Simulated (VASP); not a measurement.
# IrO (F-43m) in VASP: a series of runs

The runs below take IrO through relaxation of cell and atoms, single point, with PBE.

Program: VASP 6.6.1. These are calculated values, not measurements. Logs are shortened: lines on timing, memory, paths and dates and some standing lists are left out, and cuts for length are marked.

## 1. The cell of the first run

It takes space group F-43m (No. 216, cubic). The conventional cell has a = 4.769 Å, b = 4.769 Å, c = 4.769 Å, α = 90.00°, β = 90.00°, γ = 90.00°. Within 2.7 Å of Ir (site symmetry -43m) lie 4 O at 2.07 Å. Within 2.7 Å of O (site symmetry -43m) lie 4 Ir at 2.07 Å.

## 2. Relaxation of cell and atoms, PBE

INCAR reads:

```
PREC     = Accurate       # precision mode
ENCUT    = 600            # plane-wave cutoff, eV
EDIFF    = 1E-7           # SCF threshold, eV
ISMEAR   = 0              # smearing method
SIGMA    = 0.1            # smearing width, eV
LREAL    = F              # projectors in reciprocal space
LASPH    = T              # aspherical terms in the spheres
NELM     = 100            # most SCF steps
ALGO     = Normal         # electronic algorithm
ISIF     = 3              # what is computed and relaxed
LWAVE    = F              # write WAVECAR
LCHARG   = F              # write CHGCAR
GGA      = PE             # functional
IBRION   = 2              # ionic algorithm
NSW      = 100            # ionic steps
EDIFFG   = -0.01          # ionic threshold
```

KPOINTS reads:

```
regular mesh
0
Gamma
  16 16 16
```

POSCAR reads:

```
IrO
1.0
    0.0000000000      2.3847436051      2.3847436051
    2.3847436051      0.0000000000      2.3847436051
    2.3847436051      2.3847436051      0.0000000000
Ir O
1 1
Direct
    0.0000000000      0.0000000000      0.0000000000
    0.2500000000      0.2500000000      0.2500000000
```

Potentials or basis: VASP PAW PBE potentials, release 64 (Ir, O).

Run with:

```sh
$ cat potpaw_PBE.64/Ir/POTCAR potpaw_PBE.64/O/POTCAR > POTCAR
$ mpirun -np 1 vasp_std > vasp.out
```

OUTCAR:

```text
PREC = Accurate
   ENCUT = 600
   EDIFF = 1E-7
   ISMEAR = 0
   LREAL = F
   LASPH = T
   NELM = 100
   ISIF = 3
   GGA = PE
   IBRION = 2
   NSW = 100
   EDIFFG = -0.01

 ion  position               nearest neighbor table
   1  0.000  0.000  0.000-   2 2.07   2 2.07   2 2.07   2 2.07
   2  0.250  0.250  0.250-   1 2.07   1 2.07   1 2.07   1 2.07

  LATTYP: Found a face centered cubic cell.
 ALAT       =     4.7694872102

  Lattice vectors:

 A1 = (   0.0000000000,   2.3847436051,   2.3847436051)
 A2 = (   2.3847436051,   0.0000000000,   2.3847436051)
 A3 = (   2.3847436051,   2.3847436051,   0.0000000000)

Analysis of symmetry for initial positions (statically):
=====================================================================
 Subroutine PRICEL returns:
 Original cell was already a primitive cell.

 Routine SETGRP: Setting up the symmetry group for a
 face centered cubic supercell.

 Subroutine GETGRP returns: Found 24 space group operations
 (whereof 24 operations were pure point group operations)
 out of a pool of 48 trial point group operations.

The static configuration has the point symmetry T_d .

Analysis of symmetry for dynamics (positions and initial velocities):
=====================================================================
 Subroutine PRICEL returns:
 Original cell was already a primitive cell.

 Routine SETGRP: Setting up the symmetry group for a
 face centered cubic supercell.

 Subroutine GETGRP returns: Found 24 space group operations
 (whereof 24 operations were pure point group operations)
 out of a pool of 48 trial point group operations.

The dynamic configuration has the point symmetry T_d .

 Subroutine INISYM returns: Found 24 space group operations
 (whereof 24 operations are pure point group operations),
 and found     1 'primitive' translations

----------------------------------------------------------------------------------------

                                     Primitive cell

  volume of cell :      27.1241

  direct lattice vectors                    reciprocal lattice vectors
     0.000000000  2.384743605  2.384743605    -0.209666146  0.209666146  0.209666146
     2.384743605  0.000000000  2.384743605     0.209666146 -0.209666146  0.209666146
     2.384743605  2.384743605  0.000000000     0.209666146  0.209666146 -0.209666146

  length of vectors
     3.372536749  3.372536749  3.372536749     0.363152417  0.363152417  0.363152417

  position of ions in fractional coordinates (direct lattice)
     0.000000000  0.000000000  0.000000000
     0.250000000  0.250000000  0.250000000

  ion indices of the primitive-cell ions
   primitive index   ion index
                 1           1
                 2           2

----------------------------------------------------------------------------------------

 KPOINTS: regular mesh

Automatic generation of k-mesh.
 Grid dimensions read from file:
 generate k-points for:   16   16   16

 Generating k-lattice:

  Cartesian coordinates                     Fractional coordinates (reciprocal lattice)
    -0.013104134  0.013104134  0.013104134     0.062500000  0.000000000  0.000000000
     0.013104134 -0.013104134  0.013104134     0.000000000  0.062500000  0.000000000
     0.013104134  0.013104134 -0.013104134     0.000000000  0.000000000  0.062500000

  Length of vectors
     0.022697026  0.022697026  0.022697026

  Shift w.r.t. Gamma in fractional coordinates (k-lattice)
     0.000000000  0.000000000  0.000000000

 Subroutine IBZKPT returns following result:
 ===========================================

 Found    145 irreducible k-points:

 Following reciprocal coordinates:
            Coordinates               Weight
  0.000000  0.000000  0.000000      1.000000
  0.062500  0.000000  0.000000      8.000000
  0.125000  0.000000  0.000000      8.000000
  0.187500  0.000000  0.000000      8.000000
  0.250000  0.000000  0.000000      8.000000
  0.312500  0.000000  0.000000      8.000000
[... 16 lines left out ...]
 -0.125000  0.062500  0.000000     24.000000
 -0.062500  0.062500  0.000000     12.000000
 [... further k-points ...]
   k-points           NKPTS =    145   k-points in BZ     NKDIM =    145   number of bands    NBANDS=     11
   number of dos      NEDOS =    301   number of ions     NIONS =      2
   total plane-waves  NPLWV =  21952
   dimension x,y,z NGX =    28 NGY =   28 NGZ =   28
   dimension x,y,z NGXF=    56 NGYF=   56 NGZF=   56
   ions per type =               1   1
   NGX,Y,Z   is equivalent  to a cutoff of  13.80, 13.80, 13.80 a.u.
   NGXF,Y,Z  is equivalent  to a cutoff of  27.60, 27.60, 27.60 a.u.
 SYSTEM =  unknown system
   PREC   = accura    normal or accurate (medium, high low for compatibility)
   ISTART =      0    job   : 0-new  1-cont  2-samecut
   ICHARG =      2    charge: 1-file 2-atom 10-const
   ISPIN  =      1    spin polarized calculation?
   LNONCOLLINEAR =      F non collinear calculations
   LSORBIT =      F    spin-orbit coupling
   LASPH  =      T    aspherical Exc in radial PAW
   ENCUT  =  600.0 eV  44.10 Ry    6.64 a.u.   6.74  6.74  6.74*2*pi/ulx,y,z
   NELM   =    100;   NELMIN=  2; NELMDL= -5     # of ELM steps
   EDIFF  = 0.1E-06   stopping-criterion for ELM
   LREAL  =      F    real-space projection
   EDIFFG = -.1E-01   stopping-criterion for IOM
   NSW    =    100    number of steps for IOM
   IBRION =      2    ionic relax: 0-MD 1-quasi-New 2-CG
   NFREE  =      1    steps in history (QN), initial steepest desc. (CG)
   ISIF   =      3    stress and relaxation
   ISYM   =      2    0-nonsym 1-usesym 2-fastsym
   POTIM  = 0.5000    time-step for ionic-motion
   TEBEG  =    0.0;   TEEND  =   0.0 temperature during run
   PSTRESS=    0.0 pullay stress
   NELECT =      15.0000    total number of electrons
   NUPDOWN=      -1.0000    fix difference up-down
   EMIN   =  10.00;   EMAX   =-10.00  energy-range for DOS
   EFERMI =   0.00;   METHOD = LEGACY
   ISMEAR =     0;   SIGMA  =   0.10  broadening in eV -4-tet -1-fermi 0-gaus
   EFERMI_NEDOS =   21; number of points for ismear=-14 and -15
   IALGO  =     38    algorithm
   IMIX   =      4    mixing-type and parameters
     AMIX     =   0.40;   BMIX     =  1.00
     AMIX_MAG =   1.60;   BMIX_MAG =  1.00
  volume/ion in A,a.u.               =      13.56        91.52
  Fermi-wavevector in a.u.,A,eV,Ry     =   1.343755  2.539330 24.567749  1.805679
  Thomas-Fermi vector in A             =   2.471804
   LORBIT       =      0    0 simple, 1 ext, 2 COOP (PROOUT), +10 PAW based schemes
   GGA     = PE    functional components
   LHFCALC =     F    Hartree Fock is set to
   AEXX    =    0.0000 exact exchange contribution
   IVDW    =     0    specifies the selected vdW correction
   LEPSILON=     F    determine dielectric tensor
   LRPA    =     F    only Hartree local field effects (RPA)
 conjugate gradient relaxation of ions
 non-spin polarized calculation
 Gauss-broadening in eV      SIGMA  =   0.10
  energy-cutoff  :      600.00
  volume of cell :       27.12
 maximum number of plane-waves:       934
   NGX = 13   NGY = 13   NGZ = 13

--------------------------------------- Ionic step        1  -------------------------------------------

 number of electron      14.9999998 magnetization

 Free energy of the ion-electron system (eV)
  ---------------------------------------------------
  ext. energy  EPLUGINS =         0.00000000
  ---------------------------------------------------
  free energy    TOTEN  =       -12.45889006 eV

  energy without entropy =      -12.44885030  energy(sigma->0) =      -12.45387018

------------------------ aborting loop because EDIFF is reached ----------------------------------------

  FORCE on cell =-STRESS in cart. coord.  units (eV):
  Direction    XX          YY          ZZ          XY          YZ          ZX
  --------------------------------------------------------------------------------------
  -------------------------------------------------------------------------------------
  Total        0.1779166      0.1779166      0.1779166      0.0000000     -0.0000000     -0.0000000
  in kB       10.5092537     10.5092537     10.5092537      0.0000000     -0.0000000     -0.0000000
  external PRESSURE =      10.5092537 kB  Pullay stress =       0.0000000 kB

 VOLUME and BASIS-vectors are now :
 -----------------------------------------------------------------------------
  energy-cutoff  :      600.00
  volume of cell :       27.12
      direct lattice vectors                 reciprocal lattice vectors
     0.000000000  2.384743605  2.384743605    -0.209666146  0.209666146  0.209666146
     2.384743605  0.000000000  2.384743605     0.209666146 -0.209666146  0.209666146
     2.384743605  2.384743605  0.000000000     0.209666146  0.209666146 -0.209666146
[... 37 lines left out ...]
 POSITION                                       TOTAL-FORCE (eV/Angst)
 -----------------------------------------------------------------------------------
      0.00000      2.39498      2.39498        -0.000000      0.000000      0.000000
      1.19749      1.19749      1.19749         0.000000     -0.000000     -0.000000
 -----------------------------------------------------------------------------------
    total drift:                                0.000000      0.000000      0.000000

  FREE ENERGIE OF THE ION-ELECTRON SYSTEM (eV)
  ---------------------------------------------------
  free  energy   TOTEN  =       -12.4586172292 eV

  energy  without entropy=      -12.4483725861  energy(sigma->0) =      -12.45349491

--------------------------------------- Ionic step        3  -------------------------------------------

 number of electron      14.9999997 magnetization

 Free energy of the ion-electron system (eV)
  ---------------------------------------------------
  ext. energy  EPLUGINS =         0.00000000
  ---------------------------------------------------
  free energy    TOTEN  =       -12.45939412 eV

  energy without entropy =      -12.44926111  energy(sigma->0) =      -12.45432762

 E-fermi :   6.3269     XC(G=0): -11.7479

 val. band max:        6.3142962113   @ k =  -0.4375   0.4375   0.0625
 cond. band min:       6.3309922605   @ k =   0.5000   0.3125   0.0000
 fundamental gap:      0.0166960492
 Fermi energy:         6.3268847007

 k-point     1 :       0.0000    0.0000    0.0000
  band No.  band energies     occupation
      1     -15.1012      2.00000
      2      -1.7180      2.00000
      3      -1.7180      2.00000
      4      -1.7180      2.00000
      5       3.8494      2.00000
      6       4.0823      2.00000
      7       4.0823      2.00000
      8       7.9197      0.00000
      9       7.9197      0.00000
     10       7.9197      0.00000
     11      19.3579      0.00000

 k-point     2 :       0.0625    0.0000    0.0000
  band No.  band energies     occupation
      1     -15.0828      2.00000
      2      -1.7638      2.00000
      3      -1.6961      2.00000
      4      -1.6961      2.00000
      5       4.0263      2.00000
      6       4.0629      2.00000
      7       4.0629      2.00000
      8       7.8239      0.00000
      9       7.9144      0.00000
     10       7.9144      0.00000
     11      18.7362      0.00000
[... 295 lines left out ...]
 k-point    24 :      -0.0625    0.0625    0.0000
  band No.  band energies     occupation
      1     -15.0530      2.00000
      2      -1.8363      2.00000
      3      -1.6693      2.00000
      4      -1.6429      2.00000
      5       3.9812      2.00000
      6       4.0878      2.00000
      7       4.3054      2.00000
      8       7.6960      0.00000
      9       7.8357      0.00000
     10       7.9395      0.00000
     11      18.1407      0.00000

 [... further k-points ...]
[... 5 lines left out ...]
  --------------------------------------------------------------------------------------
  -------------------------------------------------------------------------------------
  Total        0.0010247      0.0010247      0.0010247      0.0000000      0.0000000      0.0000000
  in kB        0.0601851      0.0601851      0.0601851      0.0000000      0.0000000      0.0000000
  external PRESSURE =       0.0601851 kB  Pullay stress =       0.0000000 kB

 VOLUME and BASIS-vectors are now :
 -----------------------------------------------------------------------------
  energy-cutoff  :      600.00
  volume of cell :       27.28
      direct lattice vectors                 reciprocal lattice vectors
     0.000000000  2.389291984  2.389291984    -0.209267014  0.209267014  0.209267014
     2.389291984 -0.000000000  2.389291984     0.209267014 -0.209267014  0.209267014
     2.389291984  2.389291984 -0.000000000     0.209267014  0.209267014 -0.209267014

 POSITION                                       TOTAL-FORCE (eV/Angst)
 -----------------------------------------------------------------------------------
      0.00000      0.00000      0.00000         0.000000      0.000000      0.000000
      1.19465      1.19465      1.19465        -0.000000     -0.000000     -0.000000
 -----------------------------------------------------------------------------------
    total drift:                                0.000000      0.000000      0.000000

  FREE ENERGIE OF THE ION-ELECTRON SYSTEM (eV)
  ---------------------------------------------------
  free  energy   TOTEN  =       -12.4593941226 eV

  energy  without entropy=      -12.4492611140  energy(sigma->0) =      -12.45432762

 reached required accuracy - stopping structural energy minimisation
```

Wall time 90 s (1 thread of Intel Xeon Platinum 8259CL at 2.50GHz (Skylake/Cascade Lake), shared host); peak memory 0.21 GiB.

What came out:

```
Free energy                           : -12.4594 eV
Relaxed volume                        : 13.64 Å³/atom
Relaxed cell                          : a = 3.379 Å, b = 3.379 Å, c = 3.379 Å, α = 60.00°, β = 60.00°, γ = 60.00°
Space group after relaxing (to 0.1 Å) : F-43m (No. 216)
Energy gained by relaxing             : 0.3 meV/atom
Ionic steps                           : 3
Pressure after relaxing               : 0.0 GPa
Band gap on the k mesh                : zero (an odd number of electrons rules out a gap without spin polarisation)
```

Step by step:
```csv
step,energy change (eV),largest force (eV/Å),pressure (GPa),volume (Å³)
1,0.0000,0.0000,1.05,27.12
2,0.0003,0.0000,-1.27,27.47
3,-0.0005,0.0000,0.01,27.28
```

Final structure:
```
CELL_PARAMETERS angstrom
0.00000 2.38929 2.38929
2.38929 0.00000 2.38929
2.38929 2.38929 0.00000
ATOMIC_POSITIONS crystal
Ir 0.00000 0.00000 0.00000
O 0.25000 0.25000 0.25000
```

Levels at points of the mesh, in eV from the Fermi level:
```csv
k point,band 3,band 4,band 5,band 6,band 7,band 8,band 9,band 10,band 11
"(0.00, 0.00, 0.00)",-8.04,-8.04,-2.48,-2.24,-2.24,1.59,1.59,1.59,13.03
"(0.50, 0.00, 0.00)",-7.55,-7.55,-2.12,-1.89,-1.89,0.45,0.45,3.17,5.65
"(0.50, 0.50, 0.00)",-6.64,-6.64,-3.35,-1.72,-1.40,-0.47,-0.47,6.05,6.82
```

Caveat: spin-orbit coupling is left out, which moves the levels of the heavy elements; an odd number of electrons without spin polarisation forces a metal; a magnetic or distorted state may lie lower.

(Part 1 of 2 ends here.)
